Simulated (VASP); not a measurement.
ScPtCl4:

```
Sc Pt Cl
1.0
     4.42369    0.00000    0.00000
     0.00000    4.42369    0.00000
     0.00000    0.00000    6.25604
Sc Pt Cl
1 1 4
Direct
  0.50000 0.50000 0.50000
  0.00000 0.00000 0.00000
  0.50000 0.00000 0.25000
  0.00000 0.50000 0.75000
  0.50000 0.00000 0.75000
  0.00000 0.50000 0.25000
```

```yaml
Program: VASP 6.6.1
Task: relaxation of cell and atoms
Functional: PBE
Potentials_or_basis: VASP PAW PBE potentials, release 64 (Sc_sv, Pt, Cl)
Cutoff: 600 eV
k_mesh: 4 × 4 × 4
Occupations: gaussian, width 0.1 eV
Spin: no spin polarisation
```

At the start: pressure 3.1 GPa; volume 20.40 Å³/atom.

Task: Where does the relaxation end?

Result: Over 5 steps the energy falls by 17.2 meV/atom and the volume is 21.36 Å³/atom (+4.7 %); space group P4/mmm (No. 123, to 0.1 Å) before and after.

Step by step:
```tsv
step	energy change (eV)	largest force (eV/Å)	pressure (GPa)	volume (Å³)
1	0.0000	0.4244	3.09	122.42
2	-0.0802	0.2733	-0.66	129.52
3	-0.0803	0.2780	-0.53	129.24
4	-0.0959	0.1595	-0.25	128.76
5	-0.1034	0.0091	0.15	128.16
```

Final structure:
```cif
data_structure
_symmetry_space_group_name_H-M 'P 1'
_symmetry_Int_Tables_number 1
_cell_length_a 4.4702
_cell_length_b 4.4702
_cell_length_c 6.4138
_cell_angle_alpha 90.000
_cell_angle_beta 90.000
_cell_angle_gamma 90.000
_cell_volume 128.16
loop_
_atom_site_label
_atom_site_type_symbol
_atom_site_fract_x
_atom_site_fract_y
_atom_site_fract_z
_atom_site_occupancy
Sc1 Sc 0.50000 0.50000 0.50000 1
Pt1 Pt 0.00000 0.00000 0.00000 1
Cl1 Cl 0.50000 0.00000 0.25865 1
Cl2 Cl 0.00000 0.50000 0.74135 1
Cl3 Cl 0.50000 0.00000 0.74135 1
Cl4 Cl 0.00000 0.50000 0.25865 1
```

Caveat: an odd number of electrons without spin polarisation forces a metal; a magnetic or distorted state may lie lower.

Run time: the PBE cell relaxation behind this (6 atoms in its input) took 5.7 min (wall time) on one MPI rank of Intel Xeon 6975P-C (Granite Rapids). Command: `mpirun -np 1 vasp_std > vasp.out`. The host was shared with other jobs.
